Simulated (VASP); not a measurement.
Input of a VASP 6.6.1 run:

Contents of INCAR:

```
SYSTEM = Er
ALGO = All
EDIFF = 1E-6
ENCUT = 690
GGA = PE
GGA_COMPAT = .FALSE.
ISEARCH = 1
ISIF = 2
ISMEAR = -1
KPAR = 4
LASPH = .TRUE.
LCHARG = .TRUE.
LMAXMIX = 6
LREAL = .FALSE.
LVHAR = .TRUE.
LWAVE = .FALSE.
NBANDS = 17
NELM = 300
PREC = Accurate
SIGMA = 0.05
```

File KPOINTS:

```
k-points
0
G
  9 9 9
  0 0 0
```

POSCAR

```
Er
1.0
   -1.9779384575      1.9779384575      1.9779384575
    1.9779384575     -1.9779384575      1.9779384575
    1.9779384575      1.9779384575     -1.9779384575
Er
1
Direct
    0.0000000000      0.0000000000      0.0000000000
```

Potentials or basis: VASP PAW PBE potentials, release 64 (Er).

Command:

```console
$ cat potpaw_PBE.64/Er/POTCAR > POTCAR
$ mpirun -np 4 vasp_std > vasp.out
```

(1) What does it give for the band gap on the k mesh?

(2) What does it give for the pressure?

Results:

(1) zero (bands 11 and 12 overlap by 0.06 eV).

(2) 1.7 GPa.

Caveat: spin-orbit coupling is left out, which moves the levels of the heavy elements; semilocal functionals describe open f shells poorly, which spoils levels, moments and volumes.

Timing: the PBE single point behind this took 32 s of wall time on 4 MPI ranks of Intel Xeon Platinum 8488C (Sapphire Rapids). The host was shared with other jobs, which can slow a run.
